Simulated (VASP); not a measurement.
# GaSb in VASP: single point with PBE+D3(BJ)

Aim: the single point of GaSb with PBE+D3(BJ).

Program: VASP 6.6.1. These are calculated values, not measurements. Logs are shortened: lines on timing, memory, paths and dates and some standing lists are left out, and cuts for length are marked.

## (1) The cell of the first run

The cell holds a slab with vacuum, 2 atoms: a = 4.429 Å, b = 4.429 Å, c = 20.522 Å, α = 90.00°, β = 90.00°, γ = 120.00°.

## (2) Single point, PBE+D3(BJ)

Input file INCAR:

```
ALGO = Normal ; DIPOL = 0.5 0.5 0.500
EDIFF = 1E-6 ; ENCUT = 400
GGA = PE ; GGA_COMPAT = F
IDIPOL = 3 ; ISIF = 2
ISMEAR = 0 ; IVDW = 12
LASPH = T ; LCHARG = T
LDIPOL = T ; LELF = T
LREAL = F ; LVACPOTAV = T
LVHAR = T ; LWAVE = F
NBANDS = 16 ; NELM = 120
NELMDL = -8 ; PREC = Accurate
SIGMA = 0.05
```

Input file KPOINTS:

```
k-points
0
Gamma
  9 9 1
```

Input file POSCAR:

```
GaSb
1.0
    4.4293168800      0.0000000000      0.0000000000
   -2.2146584400      3.8359009400      0.0000000000
    0.0000000000      0.0000000000     20.5219999694
Ga Sb
1 1
Direct
    0.3333333300      0.6666666700      0.5127180579
    0.6666666700      0.3333333300      0.4872819421
```

Potentials or basis: VASP PAW PBE potentials, release 64 (Ga_d, Sb).

The run is started by

```bash
$ cat potpaw_PBE.64/Ga_d/POTCAR potpaw_PBE.64/Sb/POTCAR > POTCAR
$ mpirun -np 1 vasp_std > vasp.out
```

OUTCAR:

```text
EDIFF = 1E-6
   ENCUT = 400
   GGA = PE
   ISIF = 2
   ISMEAR = 0
   IVDW = 12
   LASPH = T
   LREAL = F
   NELM = 120
   NELMDL = -8
   PREC = Accurate
 IVDW          = 12

 ion  position               nearest neighbor table
   1  0.333  0.667  0.513-   2 2.61   2 2.61   2 2.61
   2  0.667  0.333  0.487-   1 2.61   1 2.61   1 2.61

  LATTYP: Found a hexagonal cell.
 ALAT       =     4.4293168800
 C/A-ratio  =     4.6332200936

  Lattice vectors:

 A1 = (   4.4293168800,   0.0000000000,   0.0000000000)
 A2 = (  -2.2146584400,   3.8359009400,   0.0000000000)
 A3 = (   0.0000000000,   0.0000000000,  20.5219999694)

Analysis of symmetry for initial positions (statically):
=====================================================================
 Subroutine PRICEL returns:
 Original cell was already a primitive cell.

 Routine SETGRP: Setting up the symmetry group for a
 hexagonal supercell.

 Subroutine GETGRP returns: Found  6 space group operations
 (whereof  6 operations were pure point group operations)
 out of a pool of 24 trial point group operations.

The static configuration has the point symmetry C_3v.

Analysis of symmetry for dynamics (positions and initial velocities):
=====================================================================
 Subroutine PRICEL returns:
 Original cell was already a primitive cell.

 Routine SETGRP: Setting up the symmetry group for a
 hexagonal supercell.

 Subroutine GETGRP returns: Found  6 space group operations
 (whereof  6 operations were pure point group operations)
 out of a pool of 24 trial point group operations.

The dynamic configuration has the point symmetry C_3v.

 Subroutine INISYM returns: Found  6 space group operations
 (whereof  6 operations are pure point group operations),
 and found     1 'primitive' translations

----------------------------------------------------------------------------------------

                                     Primitive cell

  volume of cell :     348.6774

  direct lattice vectors                    reciprocal lattice vectors
     4.429316880  0.000000000  0.000000000     0.225768449  0.130347475  0.000000000
    -2.214658440  3.835900940  0.000000000     0.000000000  0.260694949  0.000000000
     0.000000000  0.000000000 20.521999969     0.000000000  0.000000000  0.048728194

  length of vectors
     4.429316880  4.429316880 20.521999969     0.260694949  0.260694949  0.048728194

[... 70 lines left out ...]
   NSW    =      0    number of steps for IOM
   IBRION =     -1    ionic relax: 0-MD 1-quasi-New 2-CG
   NFREE  =      0    steps in history (QN), initial steepest desc. (CG)
   ISIF   =      2    stress and relaxation
   ISYM   =      2    0-nonsym 1-usesym 2-fastsym
   POTIM  = 0.5000    time-step for ionic-motion
   TEBEG  =    0.0;   TEEND  =   0.0 temperature during run
   PSTRESS=    0.0 pullay stress
   NELECT =      18.0000    total number of electrons
   NUPDOWN=      -1.0000    fix difference up-down
   EMIN   =  10.00;   EMAX   =-10.00  energy-range for DOS
   EFERMI =   0.00;   METHOD = LEGACY
   ISMEAR =     0;   SIGMA  =   0.05  broadening in eV -4-tet -1-fermi 0-gaus
   EFERMI_NEDOS =   21; number of points for ismear=-14 and -15
   IALGO  =     38    algorithm
   IMIX   =      4    mixing-type and parameters
     AMIX     =   0.40;   BMIX     =  1.00
     AMIX_MAG =   1.60;   BMIX_MAG =  1.00
  volume/ion in A,a.u.               =     174.34      1176.50
  Fermi-wavevector in a.u.,A,eV,Ry     =   0.609571  1.151922  5.055612  0.371577
  Thomas-Fermi vector in A             =   1.664815
   LORBIT       =      0    0 simple, 1 ext, 2 COOP (PROOUT), +10 PAW based schemes
   GGA     = PE    functional components
   LHFCALC =     F    Hartree Fock is set to
   AEXX    =    0.0000 exact exchange contribution
   IVDW    =    12    specifies the selected vdW correction
   LEPSILON=     F    determine dielectric tensor
   LRPA    =     F    only Hartree local field effects (RPA)
 non-spin polarized calculation
 Gauss-broadening in eV      SIGMA  =   0.05
  energy-cutoff  :      400.00
  volume of cell :      348.68
 maximum number of plane-waves:      6362
 NGX is ok and might be reduce to    30
   NGX = 15   NGY = 15   NGZ = 67

 number of electron      18.0000002 magnetization

 dipolmoment           0.000000      0.000000     -0.037833 electrons x Angstroem

 Free energy of the ion-electron system (eV)
  ---------------------------------------------------
  ext. energy  EPLUGINS =         0.00000000
  ---------------------------------------------------
  free energy    TOTEN  =        -6.56351540 eV

  energy without entropy =       -6.56343016  energy(sigma->0) =       -6.56347278

 E-fermi :  -3.3104     XC(G=0):  -2.1326

 val. band max:       -3.3932866750   @ k =   0.3333   0.3333   0.0000
 cond. band min:      -3.2371085626   @ k =   0.0000   0.0000   0.0000
 fundamental gap:      0.1561781123
 Fermi energy:        -3.3104101769

 k-point     1 :       0.0000    0.0000    0.0000
  band No.  band energies     occupation
      1     -18.2101      2.00000
      2     -18.1514      2.00000
      3     -18.1514      2.00000
      4     -18.1104      2.00000
      5     -18.1104      2.00000
      6     -13.4170      2.00000
[... 205 lines left out ...]
      3     -18.1516      2.00000
      4     -18.1194      2.00000
      5     -18.0934      2.00000
      6     -11.7634      2.00000
[... 8 lines left out ...]
     15       3.3186      0.00000
     16       3.5854      0.00000

------------------------ aborting loop because EDIFF is reached ----------------------------------------

 Edisp (eV)   -0.27147

 E8    (eV) :    -0.1354

  FORCE on cell =-STRESS in cart. coord.  units (eV):
  Direction    XX          YY          ZZ          XY          YZ          ZX
  --------------------------------------------------------------------------------------
  -------------------------------------------------------------------------------------
  Total      -0.64014    -0.64014     0.10104     0.00000    -0.00000    -0.00000
  in kB      -2.94144    -2.94144     0.46428     0.00000    -0.00000    -0.00000
  external pressure =       -1.81 kB  Pullay stress =        0.00 kB

 VOLUME and BASIS-vectors are now :
 -----------------------------------------------------------------------------
  energy-cutoff  :      400.00
  volume of cell :      348.68
      direct lattice vectors                 reciprocal lattice vectors
     4.429316880  0.000000000  0.000000000     0.225768449  0.130347475  0.000000000
    -2.214658440  3.835900940  0.000000000     0.000000000  0.260694949  0.000000000
     0.000000000  0.000000000 20.521999969     0.000000000  0.000000000  0.048728194

 POSITION                                       TOTAL-FORCE (eV/Angst)
 -----------------------------------------------------------------------------------
     -0.00000      2.55727     10.52200        -0.000000      0.000000      0.302283
      2.21466      1.27863     10.00000         0.000000     -0.000000     -0.302283
 -----------------------------------------------------------------------------------
    total drift:                                0.000007     -0.000004      0.000900

  FREE ENERGIE OF THE ION-ELECTRON SYSTEM (eV)
  ---------------------------------------------------
  free  energy   TOTEN  =        -6.8349871057 eV

  energy  without entropy=       -6.8349018645  energy(sigma->0) =       -6.83494449

 vacuum level on the upper side and lower side of the slab         1.339         1.742
```

Run time: 79 s. Hardware: 1 thread of Intel Xeon 8481C, shared host; peak memory 0.35 GiB.

Results:

- Free energy: -6.8350 eV
- Largest force: 0.302 eV/Å
- Band gap on the k mesh: 0.16 eV (least direct gap 0.56 eV)
- Dispersion energy per atom: -0.136 eV

Forces in eV/Å, atoms in the order of the input:
```
Ga   0.000  0.000  0.302
Sb   0.000  0.000 -0.302
```

Caveat: semilocal functionals underestimate gaps, and a narrow one can read as zero; spin-orbit coupling is left out, which moves the levels of the heavy elements.
